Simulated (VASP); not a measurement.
# Au (P-1) in VASP: single point with r2SCAN

Aim: the single point of Au with r2SCAN.

All numbers are computed with VASP 6.6.1; they aren't measurements. Logs are shortened: lines on timing, memory, paths and dates and some standing lists are left out, and cuts for length are marked.

### Step 1. The cell of the first run

The typed cell holds 2 atoms: a = 2.900 Å, b = 2.900 Å, c = 4.880 Å, α = 90.00°, β = 90.00°, γ = 120.00°.

### Step 2. Single point, r2SCAN (atom 1 (Au) moved by (+0.200, -0.100) A along [1 1 0] and z)

POSCAR

```
Au
1.0
    2.8999984104      0.0000000000      0.0000000000
   -1.4499992052      2.5114722944      0.0000000000
    0.0000000000      0.0000000000      4.8800000000
Au
2
Direct
    0.4102544149      0.7229768066      0.7295081967
    0.6666666667      0.3333333333      0.2500000000
```

INCAR.step1

```
SYSTEM = Au
PREC = Accurate ; ENCUT = 550
ISMEAR = 0 ; SIGMA = 0.15
LREAL = .FALSE. ; LASPH = .TRUE.
NELM = 120 ; NBANDS = 18
GGA = PE ; ALGO = Normal
EDIFF = 1E-5 ; LWAVE = .TRUE.
LCHARG = .FALSE. ; GGA_COMPAT = .FALSE.
KPAR = 4
```

INCAR.step2

```
SYSTEM = Au
PREC = Accurate ; ENCUT = 550
EDIFF = 1E-6 ; ISMEAR = 0
SIGMA = 0.15 ; LREAL = .FALSE.
LASPH = .TRUE. ; NELM = 120
ALGO = Normal ; ISIF = 2
LWAVE = .FALSE. ; LCHARG = .FALSE.
METAGGA = R2SCAN ; LMIXTAU = .TRUE.
NBANDS = 18 ; ISTART = 1
GGA_COMPAT = .FALSE. ; KPAR = 4
```

KPOINTS

```
regular mesh
0
G
  18 18 10
  0 0 0
```

Potentials or basis: VASP PAW PBE potentials, release 64 (Au).

The run is started by

```console
$ cat potpaw_PBE.64/Au/POTCAR > POTCAR
$ cp INCAR.step1 INCAR
$ mpirun -np 4 vasp_std > vasp.out
$ cp INCAR.step2 INCAR
$ mpirun -np 4 vasp_std > vasp.out
```

OUTCAR:

```text
SYSTEM = Au
   PREC = Accurate
   ENCUT = 550
   EDIFF = 1E-6
   ISMEAR = 0
   LREAL = .FALSE.
   LASPH = .TRUE.
   NELM = 120
   ISIF = 2
   METAGGA = R2SCAN
   ISTART = 1

 ion  position               nearest neighbor table
   1  0.410  0.723  0.730-   2 2.80   2 2.85   2 2.97   2 2.99   2 3.02   2 3.15
   2  0.667  0.333  0.250-   1 2.80   1 2.85   1 2.97   1 2.99   1 3.02   1 3.15

  LATTYP: Found a hexagonal cell.
 ALAT       =     2.8999984104
 C/A-ratio  =     1.6827595431

  Lattice vectors:

 A1 = (   2.8999984104,   0.0000000000,   0.0000000000)
 A2 = (  -1.4499992052,   2.5114722944,   0.0000000000)
 A3 = (   0.0000000000,   0.0000000000,   4.8800000000)

Analysis of symmetry for initial positions (statically):
=====================================================================
 Subroutine PRICEL returns:
 Original cell was already a primitive cell.

 Routine SETGRP: Setting up the symmetry group for a
 hexagonal supercell.

 Subroutine GETGRP returns: Found  2 space group operations
 (whereof  1 operations were pure point group operations)
 out of a pool of 24 trial point group operations.

The static configuration has the point symmetry C_1 .
 The point group associated with its full space group is S_2 .

Analysis of symmetry for dynamics (positions and initial velocities):
=====================================================================
 Subroutine PRICEL returns:
 Original cell was already a primitive cell.

 Routine SETGRP: Setting up the symmetry group for a
 hexagonal supercell.

 Subroutine GETGRP returns: Found  2 space group operations
 (whereof  1 operations were pure point group operations)
 out of a pool of 24 trial point group operations.

The dynamic configuration has the point symmetry C_1 .
 The point group associated with its full space group is S_2 .

 Subroutine INISYM returns: Found  2 space group operations
 (whereof  1 operations are pure point group operations),
 and found     1 'primitive' translations

----------------------------------------------------------------------------------------

                                     Primitive cell

  volume of cell :      35.5423

  direct lattice vectors                    reciprocal lattice vectors
     2.899998410  0.000000000  0.000000000     0.344827775  0.199086409  0.000000000
    -1.449999205  2.511472294  0.000000000     0.000000000  0.398172818  0.000000000
     0.000000000  0.000000000  4.880000000     0.000000000  0.000000000  0.204918033

  length of vectors
     2.899998410  2.899998410  4.880000000     0.398172818  0.398172818  0.204918033

  position of ions in fractional coordinates (direct lattice)
     0.410254415  0.722976807  0.729508197
     0.666666667  0.333333333  0.250000000

  ion indices of the primitive-cell ions
   primitive index   ion index
                 1           1
                 2           2

----------------------------------------------------------------------------------------

 KPOINTS: regular mesh

Automatic generation of k-mesh.
 Grid dimensions read from file:
 generate k-points for:   18   18   10

 Generating k-lattice:

  Cartesian coordinates                     Fractional coordinates (reciprocal lattice)
     0.019157099  0.011060356  0.000000000     0.055555556  0.000000000  0.000000000
     0.000000000  0.022120712  0.000000000     0.000000000  0.055555556  0.000000000
     0.000000000  0.000000000  0.020491803     0.000000000  0.000000000  0.100000000

  Length of vectors
     0.022120712  0.022120712  0.020491803

  Shift w.r.t. Gamma in fractional coordinates (k-lattice)
     0.000000000  0.000000000  0.000000000

 Subroutine IBZKPT returns following result:
 ===========================================

 Found   1624 irreducible k-points:

 Following reciprocal coordinates:
            Coordinates               Weight
  0.000000  0.000000  0.000000      1.000000
  0.055556  0.000000  0.000000      2.000000
  0.000000  0.055556  0.000000      2.000000
 -0.055556  0.055556  0.000000      2.000000
  0.111111  0.000000  0.000000      2.000000
  0.000000  0.111111  0.000000      2.000000
[... 16 lines left out ...]
  0.444444 -0.000000  0.000000      2.000000
  0.000000  0.444444  0.000000      2.000000
 [... further k-points ...]
   k-points           NKPTS =   1624   k-points in BZ     NKDIM =   1624   number of bands    NBANDS=     18
   number of dos      NEDOS =    301   number of ions     NIONS =      2
   total plane-waves  NPLWV =  23040
   dimension x,y,z NGX =    24 NGY =   24 NGZ =   40
   dimension x,y,z NGXF=    48 NGYF=   48 NGZF=   80
   ions per type =               2
   NGX,Y,Z   is equivalent  to a cutoff of  13.76, 13.76, 13.63 a.u.
   NGXF,Y,Z  is equivalent  to a cutoff of  27.52, 27.52, 27.25 a.u.
 SYSTEM =  Au
   PREC   = accura    normal or accurate (medium, high low for compatibility)
   ISTART =      1    job   : 0-new  1-cont  2-samecut
   ICHARG =      0    charge: 1-file 2-atom 10-const
   ISPIN  =      1    spin polarized calculation?
   LNONCOLLINEAR =      F non collinear calculations
   LSORBIT =      F    spin-orbit coupling
   LASPH  =      T    aspherical Exc in radial PAW
   ENCUT  =  550.0 eV  40.42 Ry    6.36 a.u.   5.55  5.55  9.33*2*pi/ulx,y,z
   NELM   =    120;   NELMIN=  2; NELMDL=  0     # of ELM steps
   EDIFF  = 0.1E-05   stopping-criterion for ELM
   LREAL  =      F    real-space projection
   EDIFFG = 0.1E-04   stopping-criterion for IOM
   NSW    =      0    number of steps for IOM
   IBRION =     -1    ionic relax: 0-MD 1-quasi-New 2-CG
   NFREE  =      0    steps in history (QN), initial steepest desc. (CG)
   ISIF   =      2    stress and relaxation
   ISYM   =      2    0-nonsym 1-usesym 2-fastsym
   POTIM  = 0.5000    time-step for ionic-motion
   TEBEG  =    0.0;   TEEND  =   0.0 temperature during run
   PSTRESS=    0.0 pullay stress
   NELECT =      22.0000    total number of electrons
   NUPDOWN=      -1.0000    fix difference up-down
   EMIN   =  10.00;   EMAX   =-10.00  energy-range for DOS
   EFERMI =   0.00;   METHOD = LEGACY
   ISMEAR =     0;   SIGMA  =   0.15  broadening in eV -4-tet -1-fermi 0-gaus
   EFERMI_NEDOS =   21; number of points for ismear=-14 and -15
   IALGO  =     38    algorithm
   IMIX   =      4    mixing-type and parameters
     AMIX     =   0.40;   BMIX     =  1.00
     AMIX_MAG =   1.60;   BMIX_MAG =  1.00
  volume/ion in A,a.u.               =      17.77       119.93
  Fermi-wavevector in a.u.,A,eV,Ry     =   1.395191  2.636529 26.484537  1.946559
  Thomas-Fermi vector in A             =   2.518667
   LORBIT       =      0    0 simple, 1 ext, 2 COOP (PROOUT), +10 PAW based schemes
   METAGGA = R2SCAN    functional components
   LHFCALC =     F    Hartree Fock is set to
   AEXX    =    0.0000 exact exchange contribution
   IVDW    =     0    specifies the selected vdW correction
   LEPSILON=     F    determine dielectric tensor
   LRPA    =     F    only Hartree local field effects (RPA)
 non-spin polarized calculation
 Gauss-broadening in eV      SIGMA  =   0.15
  energy-cutoff  :      550.00
  volume of cell :       35.54
 maximum number of plane-waves:      1065
 NGX is ok and might be reduce to    24

 number of electron      22.0000001 magnetization

 Free energy of the ion-electron system (eV)
  ---------------------------------------------------
  ext. energy  EPLUGINS =         0.00000000
  ---------------------------------------------------
  free energy    TOTEN  =      -101.13621182 eV

  energy without entropy =     -101.12818187  energy(sigma->0) =     -101.13219685

 E-fermi :   8.6401     XC(G=0): -13.3209

 val. band max:        8.6388804056   @ k =   0.5000  -0.0000   0.2000
 cond. band min:       8.6471483210   @ k =   0.1111   0.3889  -0.3000
 fundamental gap:      0.0082679154
 Fermi energy:         8.6401399689

 k-point     1 :       0.0000    0.0000    0.0000
  band No.  band energies     occupation
      1      -1.0071      2.00000
      2       1.3278      2.00000
      3       3.6161      2.00000
      4       3.9495      2.00000
      5       4.0755      2.00000
      6       4.2794      2.00000
[... 10 lines left out ...]
     17      26.9909      0.00000
     18      28.5091      0.00000

 k-point     2 :       0.0556    0.0000    0.0000
  band No.  band energies     occupation
      1      -0.9100      2.00000
      2       1.4042      2.00000
      3       3.6143      2.00000
      4       4.0132      2.00000
      5       4.0702      2.00000
      6       4.2625      2.00000
[... 10 lines left out ...]
     17      26.5595      0.00000
     18      27.9559      0.00000

 k-point     3 :       0.0000    0.0556    0.0000
  band No.  band energies     occupation
      1      -0.9078      2.00000
      2       1.4112      2.00000
      3       3.6004      2.00000
      4       3.9521      2.00000
      5       4.1269      2.00000
      6       4.3230      2.00000
[... 10 lines left out ...]
     17      26.4398      0.00000
     18      27.9151      0.00000

 k-point     4 :      -0.0556    0.0556    0.0000
  band No.  band energies     occupation
      1      -0.9083      2.00000
      2       1.4099      2.00000
      3       3.6079      2.00000
      4       3.9611      2.00000
      5       4.1199      2.00000
      6       4.2656      2.00000
[... 10 lines left out ...]
     17      26.3550      0.00000
     18      28.0778      0.00000

 k-point     5 :       0.1111    0.0000    0.0000
  band No.  band energies     occupation
      1      -0.6260      2.00000
      2       1.6157      2.00000
      3       3.5848      2.00000
      4       4.0758      2.00000
      5       4.1966      2.00000
      6       4.2208      2.00000
[... 10 lines left out ...]
     17      25.6315      0.00000
     18      27.8576      0.00000

 k-point     6 :       0.0000    0.1111    0.0000
  band No.  band energies     occupation
      1      -0.6161      2.00000
      2       1.6477      2.00000
      3       3.5251      2.00000
      4       3.9427      2.00000
      5       4.3002      2.00000
      6       4.3098      2.00000
[... 10 lines left out ...]
     17      25.8392      0.00000
     18      27.4472      0.00000

 k-point     7 :      -0.1111    0.1111    0.0000
  band No.  band energies     occupation
      1      -0.6181      2.00000
      2       1.6417      2.00000
      3       3.5478      2.00000
      4       3.9710      2.00000
      5       4.2327      2.00000
      6       4.2891      2.00000
[... 10 lines left out ...]
     17      25.7786      0.00000
     18      27.7109      0.00000

 k-point     8 :       0.1667    0.0000    0.0000
  band No.  band energies     occupation
      1      -0.1810      2.00000
      2       1.8968      2.00000
      3       3.5240      2.00000
      4       4.0137      2.00000
      5       4.1985      2.00000
      6       4.3337      2.00000
[... 10 lines left out ...]
     17      25.9282      0.00000
     18      27.1674      0.00000
[... 229 lines left out ...]
     17      22.9104      0.00000
     18      25.6080      0.00000

 k-point    20 :       0.3889   -0.0000    0.0000
  band No.  band energies     occupation
      1       1.5382      2.00000
      2       1.9159      2.00000
      3       2.4253      2.00000
      4       3.9772      2.00000
      5       4.2761      2.00000
      6       4.7119      2.00000
[... 10 lines left out ...]
     17      22.5072      0.00000
     18      24.5969      0.00000

 k-point    21 :       0.0000    0.3889    0.0000
  band No.  band energies     occupation
      1       1.8499      2.00000
      2       2.0663      2.00000
      3       2.6980      2.00000
      4       3.9644      2.00000
      5       4.0759      2.00000
      6       4.2531      2.00000
[... 10 lines left out ...]
     17      21.5516      0.00000
     18      24.9825      0.00000

 k-point    22 :      -0.3889    0.3889    0.0000
  band No.  band energies     occupation
      1       1.7872      2.00000
      2       2.0362      2.00000
      3       2.6220      2.00000
      4       3.9871      2.00000
      5       4.1819      2.00000
      6       4.3361      2.00000
[... 10 lines left out ...]
     17      21.7913      0.00000
     18      25.0349      0.00000

 k-point    23 :       0.4444   -0.0000    0.0000
  band No.  band energies     occupation
      1       1.6198      2.00000
      2       1.8184      2.00000
      3       2.2547      2.00000
      4       3.9197      2.00000
      5       4.3823      2.00000
      6       4.6611      2.00000
[... 10 lines left out ...]
     17      21.8304      0.00000
     18      24.2642      0.00000

 k-point    24 :       0.0000    0.4444    0.0000
  band No.  band energies     occupation
      1       1.8736      2.00000
      2       2.0453      2.00000
      3       2.5424      2.00000
      4       3.8986      2.00000
      5       4.1682      2.00000
      6       4.3764      2.00000
[... 10 lines left out ...]
     17      20.4999      0.00000
     18      24.5943      0.00000

 [... further k-points ...]

------------------------ aborting loop because EDIFF is reached ----------------------------------------

  FORCE on cell =-STRESS in cart. coord.  units (eV):
  Direction    XX          YY          ZZ          XY          YZ          ZX
  --------------------------------------------------------------------------------------
  -------------------------------------------------------------------------------------
  Total       -0.1988795     -0.0431257      0.1418987     -0.0676363     -0.1339753     -0.0815577
  in kB       -8.9650886     -1.9440205      6.3965112     -3.0489083     -6.0393381     -3.6764556
  external PRESSURE =      -1.5041993 kB  Pullay stress =       0.0000000 kB

 VOLUME and BASIS-vectors are now :
 -----------------------------------------------------------------------------
  energy-cutoff  :      550.00
  volume of cell :       35.54
      direct lattice vectors                 reciprocal lattice vectors
     2.899998410  0.000000000  0.000000000     0.344827775  0.199086409  0.000000000
    -1.449999205  2.511472294  0.000000000     0.000000000  0.398172818  0.000000000
     0.000000000  0.000000000  4.880000000     0.000000000  0.000000000  0.204918033

 POSITION                                       TOTAL-FORCE (eV/Angst)
 -----------------------------------------------------------------------------------
      0.14142      1.81574      3.56000        -0.017139     -0.072267      0.670183
      1.45000      0.83716      1.22000         0.017139      0.072267     -0.670183
 -----------------------------------------------------------------------------------
    total drift:                               -0.000004     -0.000006      0.000001

  FREE ENERGIE OF THE ION-ELECTRON SYSTEM (eV)
  ---------------------------------------------------
  free  energy   TOTEN  =      -101.1362118241 eV

  energy  without entropy=     -101.1281818697  energy(sigma->0) =     -101.13219685
```

Run time: 19 min. Hardware: 4 MPI ranks of Oxide Virtual Turin-like, shared host; peak memory 0.91 GiB.

Results:

* Free energy: -101.1362 eV
* Pressure: -0.2 GPa
* Largest force: 0.674 eV/Å
* Band gap on the k mesh: zero (bands 11 and 12 overlap by 6.76 eV)

Forces in eV/Å, atoms in the order of the input:
```
Au  -0.017 -0.072  0.670
Au   0.017  0.072 -0.670
```

Stress tensor (GPa, compression positive):
```
-0.90 -0.30 -0.37
-0.30 -0.19 -0.60
-0.37 -0.60  0.64
```

Levels at points of the mesh, in eV from the Fermi level:
```
           k point  band 8  band 9  band 10  band 11  band 12  band 13  band 14  band 15
(0.00, 0.00, 0.00)   -3.92   -3.32    -2.68    -2.07    -0.76     2.52    15.38    16.57
(0.50, 0.00, 0.00)   -2.08   -1.97    -1.92     0.07     1.79     5.51     6.64     7.78
(0.00, 0.50, 0.00)   -2.25   -2.08    -1.82     0.68     1.36     6.20     7.02     8.36
(0.50, 0.50, 0.00)   -2.28   -2.05    -1.85     0.52     1.49     5.98     7.24     7.88
(0.00, 0.00, 0.50)   -4.56   -3.08    -2.81    -2.70    -2.68    10.11    11.53    15.72
(0.50, 0.00, 0.50)   -2.88   -1.93    -1.92     0.95     1.18     3.50     3.80    13.72
(0.00, 0.50, 0.50)   -2.18   -1.98    -1.89     0.39     0.53     3.98     4.18    13.07
(0.50, 0.50, 0.50)   -2.31   -1.97    -1.90     0.52     0.69     3.87     4.12    13.14
```

Caveat: the cell differs from its parent crystal (atom 1 (Au) moved by (+0.200, -0.100) A along [1 1 0] and z); the PAW data sets were made with another functional, which shifts forces and pressure a little; spin-orbit coupling is left out, which moves the levels of the heavy elements.
